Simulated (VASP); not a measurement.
# GaAs (Pa-3) in VASP: further runs

Runs on GaAs. Level: PBE. Tasks: single point, relaxation of cell and atoms.

Program: VASP 6.6.1. These are calculated values, not measurements. Logs are shortened: lines on timing, memory, paths and dates and some standing lists are left out, and cuts for length are marked.

## 1. The cell of the first run

The structure is cubic, space group Pa-3 (No. 205). The conventional cell has a = 7.053 Å, b = 7.053 Å, c = 7.053 Å, α = 90.00°, β = 90.00°, γ = 90.00°. Within 3.2 Å of Ga (site symmetry 3) lie 4 As at 2.45 to 2.54 Å. As (site symmetry 3) has 4 Ga at 2.45 to 2.54 Å within 3.2 Å.

## 2. Single point, PBE

Contents of INCAR:

```
PREC = Accurate
ENCUT = 520
EDIFF = 1E-6
ISMEAR = 0
SIGMA = 0.1
LREAL = Auto
LASPH = True
NELM = 60
ALGO = Normal
ISIF = 2
LWAVE = False
LCHARG = False
GGA = PE
NBANDS = 86
```

Contents of KPOINTS:

```
regular mesh
0
Gamma
  4 4 4
```

Contents of POSCAR:

```
GaAs
1.0
    7.0531140000      0.0000000000      0.0000000000
    0.0000000000      7.0531140000      0.0000000000
    0.0000000000      0.0000000000      7.0531140000
Ga As
8 8
Direct
    0.3416410000      0.3416410000      0.3416410000
    0.1583590000      0.6583590000      0.8416410000
    0.8416410000      0.1583590000      0.6583590000
    0.6583590000      0.8416410000      0.1583590000
    0.6583590000      0.6583590000      0.6583590000
    0.8416410000      0.3416410000      0.1583590000
    0.1583590000      0.8416410000      0.3416410000
    0.3416410000      0.1583590000      0.8416410000
    0.1409850000      0.1409850000      0.1409850000
    0.3590150000      0.8590150000      0.6409850000
    0.6409850000      0.3590150000      0.8590150000
    0.8590150000      0.6409850000      0.3590150000
    0.8590150000      0.8590150000      0.8590150000
    0.6409850000      0.1409850000      0.3590150000
    0.3590150000      0.6409850000      0.1409850000
    0.1409850000      0.3590150000      0.6409850000
```

Potentials or basis: VASP PAW PBE potentials, release 64 (Ga_d, As).

The run is started by

```
$ cat potpaw_PBE.64/Ga_d/POTCAR potpaw_PBE.64/As/POTCAR > POTCAR
$ mpirun -np 1 vasp_std > vasp.out
```

OUTCAR:

```text
PREC = Accurate
   ENCUT = 520
   EDIFF = 1E-6
   ISMEAR = 0
   LREAL = Auto
   LASPH = True
   NELM = 60
   ISIF = 2
   GGA = PE

 ion  position               nearest neighbor table
   1  0.342  0.342  0.342-   9 2.45  14 2.54  15 2.54  16 2.54
   2  0.158  0.658  0.842-  10 2.45  13 2.54  15 2.54  16 2.54
   3  0.842  0.158  0.658-  11 2.45  13 2.54  14 2.54  16 2.54
   4  0.658  0.842  0.158-  12 2.45  13 2.54  14 2.54  15 2.54
   5  0.658  0.658  0.658-  13 2.45  11 2.54  12 2.54  10 2.54
   6  0.842  0.342  0.158-  14 2.45  11 2.54  12 2.54   9 2.54
[... 8 lines left out ...]
  15  0.359  0.641  0.141-   7 2.45   2 2.54   4 2.54   1 2.54
  16  0.141  0.359  0.641-   8 2.45   2 2.54   3 2.54   1 2.54

  LATTYP: Found a simple cubic cell.
 ALAT       =     7.0531140000

  Lattice vectors:

 A1 = (   7.0531140000,   0.0000000000,   0.0000000000)
 A2 = (   0.0000000000,   7.0531140000,   0.0000000000)
 A3 = (   0.0000000000,   0.0000000000,   7.0531140000)

Analysis of symmetry for initial positions (statically):
=====================================================================
 Subroutine PRICEL returns:
 Original cell was already a primitive cell.

 Routine SETGRP: Setting up the symmetry group for a
 simple cubic supercell.

 Subroutine GETGRP returns: Found 24 space group operations
 (whereof  6 operations were pure point group operations)
 out of a pool of 48 trial point group operations.

The static configuration has the point symmetry S_6 .
 The point group associated with its full space group is T_h .

Analysis of symmetry for dynamics (positions and initial velocities):
=====================================================================
 Subroutine PRICEL returns:
 Original cell was already a primitive cell.

 Routine SETGRP: Setting up the symmetry group for a
 simple cubic supercell.

 Subroutine GETGRP returns: Found 24 space group operations
 (whereof  6 operations were pure point group operations)
 out of a pool of 48 trial point group operations.

The dynamic configuration has the point symmetry S_6 .
 The point group associated with its full space group is T_h .

 Subroutine INISYM returns: Found 24 space group operations
 (whereof  6 operations are pure point group operations),
 and found     1 'primitive' translations

----------------------------------------------------------------------------------------

                                     Primitive cell

  volume of cell :     350.8672

  direct lattice vectors                    reciprocal lattice vectors
     7.053114000  0.000000000  0.000000000     0.141781347  0.000000000  0.000000000
     0.000000000  7.053114000  0.000000000     0.000000000  0.141781347  0.000000000
     0.000000000  0.000000000  7.053114000     0.000000000  0.000000000  0.141781347

  length of vectors
     7.053114000  7.053114000  7.053114000     0.141781347  0.141781347  0.141781347

  position of ions in fractional coordinates (direct lattice)
     0.341641000  0.341641000  0.341641000
     0.158359000  0.658359000  0.841641000
     0.841641000  0.158359000  0.658359000
     0.658359000  0.841641000  0.158359000
     0.658359000  0.658359000  0.658359000
     0.841641000  0.341641000  0.158359000
[... 8 lines left out ...]
     0.359015000  0.640985000  0.140985000
     0.140985000  0.359015000  0.640985000

  ion indices of the primitive-cell ions
   primitive index   ion index
                 1           1
                 2           2
                 3           3
                 4           4
                 5           5
                 6           6
[... 8 lines left out ...]
                15          15
                16          16

----------------------------------------------------------------------------------------

 KPOINTS: regular mesh

Automatic generation of k-mesh.
 Grid dimensions read from file:
 generate k-points for:    4    4    4

 Generating k-lattice:

  Cartesian coordinates                     Fractional coordinates (reciprocal lattice)
     0.035445337  0.000000000  0.000000000     0.250000000  0.000000000  0.000000000
     0.000000000  0.035445337  0.000000000     0.000000000  0.250000000  0.000000000
     0.000000000  0.000000000  0.035445337     0.000000000  0.000000000  0.250000000

  Length of vectors
     0.035445337  0.035445337  0.035445337

  Shift w.r.t. Gamma in fractional coordinates (k-lattice)
     0.000000000  0.000000000  0.000000000

 Subroutine IBZKPT returns following result:
 ===========================================

 Found     11 irreducible k-points:

 Following reciprocal coordinates:
            Coordinates               Weight
  0.000000  0.000000  0.000000      1.000000
  0.250000  0.000000  0.000000      6.000000
  0.500000  0.000000  0.000000      3.000000
  0.250000  0.250000  0.000000     12.000000
  0.500000  0.250000  0.000000      6.000000
 -0.250000  0.500000  0.000000      6.000000
  0.500000  0.500000  0.000000      3.000000
  0.250000  0.250000  0.250000      8.000000
  0.500000  0.250000  0.250000     12.000000
  0.500000  0.500000  0.250000      6.000000
  0.500000  0.500000  0.500000      1.000000
   k-points           NKPTS =     11   k-points in BZ     NKDIM =     11   number of bands    NBANDS=     86
   number of dos      NEDOS =    301   number of ions     NIONS =     16
   total plane-waves  NPLWV = 157464
   dimension x,y,z NGX =    54 NGY =   54 NGZ =   54
   dimension x,y,z NGXF=   108 NGYF=  108 NGZF=  108
   ions per type =               8   8
   NGX,Y,Z   is equivalent  to a cutoff of  12.73, 12.73, 12.73 a.u.
   NGXF,Y,Z  is equivalent  to a cutoff of  25.46, 25.46, 25.46 a.u.
 SYSTEM =  unknown system
   PREC   = accura    normal or accurate (medium, high low for compatibility)
   ISTART =      0    job   : 0-new  1-cont  2-samecut
   ICHARG =      2    charge: 1-file 2-atom 10-const
   ISPIN  =      1    spin polarized calculation?
   LNONCOLLINEAR =      F non collinear calculations
   LSORBIT =      F    spin-orbit coupling
   LASPH  =      T    aspherical Exc in radial PAW
   ENCUT  =  520.0 eV  38.22 Ry    6.18 a.u.  13.11 13.11 13.11*2*pi/ulx,y,z
   NELM   =     60;   NELMIN=  2; NELMDL= -5     # of ELM steps
   EDIFF  = 0.1E-05   stopping-criterion for ELM
   LREAL  =      T    real-space projection
   EDIFFG = 0.1E-04   stopping-criterion for IOM
   NSW    =      0    number of steps for IOM
   IBRION =     -1    ionic relax: 0-MD 1-quasi-New 2-CG
   NFREE  =      0    steps in history (QN), initial steepest desc. (CG)
   ISIF   =      2    stress and relaxation
   ISYM   =      2    0-nonsym 1-usesym 2-fastsym
   POTIM  = 0.5000    time-step for ionic-motion
   TEBEG  =    0.0;   TEEND  =   0.0 temperature during run
   PSTRESS=    0.0 pullay stress
   NELECT =     144.0000    total number of electrons
   NUPDOWN=      -1.0000    fix difference up-down
   EMIN   =  10.00;   EMAX   =-10.00  energy-range for DOS
   EFERMI =   0.00;   METHOD = LEGACY
   ISMEAR =     0;   SIGMA  =   0.10  broadening in eV -4-tet -1-fermi 0-gaus
   EFERMI_NEDOS =   21; number of points for ismear=-14 and -15
   IALGO  =     38    algorithm
   IMIX   =      4    mixing-type and parameters
     AMIX     =   0.40;   BMIX     =  1.00
     AMIX_MAG =   1.60;   BMIX_MAG =  1.00
  volume/ion in A,a.u.               =      21.93       147.99
  Fermi-wavevector in a.u.,A,eV,Ry     =   1.216601  2.299042 20.138221  1.480117
  Thomas-Fermi vector in A             =   2.351949
   LORBIT       =      0    0 simple, 1 ext, 2 COOP (PROOUT), +10 PAW based schemes
   GGA     = PE    functional components
   LHFCALC =     F    Hartree Fock is set to
   AEXX    =    0.0000 exact exchange contribution
   IVDW    =     0    specifies the selected vdW correction
   LEPSILON=     F    determine dielectric tensor
   LRPA    =     F    only Hartree local field effects (RPA)
 non-spin polarized calculation
 Gauss-broadening in eV      SIGMA  =   0.10
  energy-cutoff  :      520.00
  volume of cell :      350.87
 maximum number of plane-waves:      9490
 NGX is ok and might be reduce to    54

 number of electron     143.9999912 magnetization

 Free energy of the ion-electron system (eV)
  ---------------------------------------------------
  ext. energy  EPLUGINS =         0.00000000
  ---------------------------------------------------
  free energy    TOTEN  =       -63.88534916 eV

  energy without entropy =      -63.88117542  energy(sigma->0) =      -63.88326229

 E-fermi :   4.4735     XC(G=0):  -9.9016

 val. band max:        4.4640880205   @ k =   0.0000   0.0000   0.0000
 cond. band min:       4.5849196200   @ k =   0.5000   0.0000   0.0000
 fundamental gap:      0.1208315995
 Fermi energy:         4.4734655362

 k-point     1 :       0.0000    0.0000    0.0000
  band No.  band energies     occupation
      1     -10.7086      2.00000
      2     -10.7015      2.00000
      3     -10.7015      2.00000
      4     -10.7015      2.00000
      5     -10.6620      2.00000
      6     -10.6620      2.00000
[... 76 lines left out ...]
     83       7.9889      0.00000
     84       7.9938      0.00000

 k-point     2 :       0.2500    0.0000    0.0000
  band No.  band energies     occupation
      1     -10.7106      2.00000
      2     -10.7048      2.00000
      3     -10.6983      2.00000
      4     -10.6954      2.00000
      5     -10.6716      2.00000
      6     -10.6696      2.00000
[... 772 lines left out ...]
     83       7.6347      0.00000
     84       7.6347      0.00000

 k-point    11 :       0.5000    0.5000    0.5000
  band No.  band energies     occupation
      1     -10.6897      2.00000
      2     -10.6897      2.00000
      3     -10.6897      2.00000
      4     -10.6897      2.00000
      5     -10.6818      2.00000
      6     -10.6818      2.00000
[... 76 lines left out ...]
     83       8.1182      0.00000
     84       8.1213      0.00000
 [bands above 84 left out]

------------------------ aborting loop because EDIFF is reached ----------------------------------------

  FORCE on cell =-STRESS in cart. coord.  units (eV):
  Direction    XX          YY          ZZ          XY          YZ          ZX
  --------------------------------------------------------------------------------------
  -------------------------------------------------------------------------------------
  Total        0.0693011      0.0693011      0.0693011     -0.0000000      0.0000000      0.0000000
  in kB        0.3164522      0.3164522      0.3164522     -0.0000000      0.0000000      0.0000000
  external PRESSURE =       0.3164522 kB  Pullay stress =       0.0000000 kB

 VOLUME and BASIS-vectors are now :
 -----------------------------------------------------------------------------
  energy-cutoff  :      520.00
  volume of cell :      350.87
      direct lattice vectors                 reciprocal lattice vectors
     7.053114000  0.000000000  0.000000000     0.141781347  0.000000000  0.000000000
     0.000000000  7.053114000  0.000000000     0.000000000  0.141781347  0.000000000
     0.000000000  0.000000000  7.053114000     0.000000000  0.000000000  0.141781347

 POSITION                                       TOTAL-FORCE (eV/Angst)
 -----------------------------------------------------------------------------------
      2.40963      2.40963      2.40963        -0.000881     -0.000881     -0.000881
      1.11692      4.64348      5.93619         0.000881      0.000881     -0.000881
      5.93619      1.11692      4.64348        -0.000881      0.000881      0.000881
      4.64348      5.93619      1.11692         0.000881     -0.000881      0.000881
      4.64348      4.64348      4.64348         0.000881      0.000881      0.000881
      5.93619      2.40963      1.11692        -0.000881     -0.000881      0.000881
[... 8 lines left out ...]
      2.53217      4.52094      0.99438         0.007838     -0.007838     -0.007838
      0.99438      2.53217      4.52094        -0.007838      0.007838     -0.007838
 -----------------------------------------------------------------------------------
    total drift:                                0.000000      0.000000     -0.000000

  FREE ENERGIE OF THE ION-ELECTRON SYSTEM (eV)
  ---------------------------------------------------
  free  energy   TOTEN  =       -63.8853491623 eV

  energy  without entropy=      -63.8811754161  energy(sigma->0) =      -63.88326229
```

Run time: 6.1 min. Hardware: 1 thread of Intel Xeon Platinum 8488C (Sapphire Rapids), shared host; peak memory 0.49 GiB.

Results:

```yaml
Free_energy: -63.8853 eV
Pressure: 0.0 GPa
Largest_force: 0.014 eV/Å
Band_gap_on_the_k_mesh: zero (filled and empty bands touch)
```

Forces on the atoms (eV/Å):
```
Ga  -0.001 -0.001 -0.001
Ga   0.001  0.001 -0.001
Ga  -0.001  0.001  0.001
Ga   0.001 -0.001  0.001
Ga   0.001  0.001  0.001
Ga  -0.001 -0.001  0.001
Ga   0.001 -0.001 -0.001
Ga  -0.001  0.001 -0.001
As  -0.008 -0.008 -0.008
As   0.008  0.008 -0.008
As  -0.008  0.008  0.008
As   0.008 -0.008  0.008
As   0.008  0.008  0.008
As  -0.008 -0.008  0.008
As   0.008 -0.008 -0.008
As  -0.008  0.008 -0.008
```

Caveat: semilocal functionals underestimate gaps, and a narrow one can read as zero.

## 3. Relaxation of cell and atoms, PBE

Contents of INCAR:

```
PREC = Accurate
ENCUT = 600
EDIFF = 1E-6
ISMEAR = 0
SIGMA = 0.1
LREAL = Auto
LASPH = T
NELM = 60
ALGO = Fast
ISIF = 3
LWAVE = F
LCHARG = F
GGA = PE
IBRION = 2
NSW = 100
EDIFFG = -0.01
KPAR = 4
```

Contents of KPOINTS:

```
regular mesh
0
Gamma
  6 6 6
```

POSCAR is that of step 2.

Potentials or basis: VASP PAW PBE potentials, release 64 (Ga_d, As).

The run is started by

```
$ cat potpaw_PBE.64/Ga_d/POTCAR potpaw_PBE.64/As/POTCAR > POTCAR
$ mpirun -np 4 vasp_std > vasp.out
```

Wall time 13 min (4 MPI ranks of Oxide Virtual Turin-like, shared host); peak memory 0.8 GiB.

The run converged. Its results:

| Property | Result |
| --- | --- |
| Free energy | -63.9063 eV |
| Relaxed volume | 21.92 Å³/atom |
| Relaxed cell | a = 7.052 Å, b = 7.052 Å, c = 7.052 Å, α = 90.00°, β = 90.00°, γ = 90.00° |
| Space group after relaxing (to 0.1 Å) | Pa-3 (No. 205) |
| Energy gained by relaxing | 0.0 meV/atom |
| Ionic steps | 4 |
| Pressure after relaxing | 0.0 GPa |
| Largest force after relaxing | 0.009 eV/Å |
| Band gap on the k mesh | zero (filled and empty bands touch) |

Forces on the atoms (eV/Å):
```
Ga  -0.004 -0.004 -0.004
Ga   0.004  0.004 -0.004
Ga  -0.004  0.004  0.004
Ga   0.004 -0.004  0.004
Ga   0.004  0.004  0.004
Ga  -0.004 -0.004  0.004
Ga   0.004 -0.004 -0.004
Ga  -0.004  0.004 -0.004
As  -0.005 -0.005 -0.005
As   0.005  0.005 -0.005
As  -0.005  0.005  0.005
As   0.005 -0.005  0.005
As   0.005  0.005  0.005
As  -0.005 -0.005  0.005
As   0.005 -0.005 -0.005
As  -0.005  0.005 -0.005
```

Step by step:
```csv
step,energy change (eV),largest force (eV/Å),pressure (GPa),volume (Å³)
1,0.0000,0.0120,-0.01,350.87
2,-0.0001,0.0105,0.04,350.78
3,-0.0001,0.0101,0.02,350.75
4,-0.0001,0.0093,0.03,350.70
```

Final structure:
```
CELL_PARAMETERS angstrom
7.05198 0.00000 0.00000
0.00000 7.05198 0.00000
0.00000 0.00000 7.05198
ATOMIC_POSITIONS crystal
Ga 0.34159 0.34159 0.34159
Ga 0.15841 0.65841 0.84159
Ga 0.84159 0.15841 0.65841
Ga 0.65841 0.84159 0.15841
Ga 0.65841 0.65841 0.65841
Ga 0.84159 0.34159 0.15841
Ga 0.15841 0.84159 0.34159
Ga 0.34159 0.15841 0.84159
As 0.14090 0.14090 0.14090
As 0.35910 0.85910 0.64090
As 0.64090 0.35910 0.85910
As 0.85910 0.64090 0.35910
As 0.85910 0.85910 0.85910
As 0.64090 0.14090 0.35910
As 0.35910 0.64090 0.14090
As 0.14090 0.35910 0.64090
```

Levels at points of the mesh, in eV from the Fermi level:
| k point | band 68 | band 69 | band 70 | band 71 | band 72 | band 73 | band 74 | band 75 | band 76 | band 77 |
| --- | --- | --- | --- | --- | --- | --- | --- | --- | --- | --- |
| (0.00, 0.00, 0.00) | -1.35 | -1.35 | -0.56 | -0.02 | -0.02 | -0.02 | 1.51 | 2.06 | 2.06 | 2.06 |
| (0.50, 0.00, 0.00) | -1.39 | -1.21 | -1.21 | -0.73 | -0.73 | 0.10 | 0.10 | 1.39 | 1.39 | 1.97 |
| (0.50, 0.50, 0.00) | -1.88 | -1.21 | -1.21 | -1.21 | -1.21 | 0.83 | 0.83 | 0.83 | 0.83 | 2.25 |
| (0.50, 0.50, 0.50) | -2.50 | -2.27 | -2.27 | -2.27 | -2.27 | 1.83 | 1.83 | 1.83 | 1.83 | 2.35 |

Caveat: semilocal functionals underestimate gaps, and a narrow one can read as zero.

The gap in the log of VASP goes by the Fermi energy; the results here count the filled bands.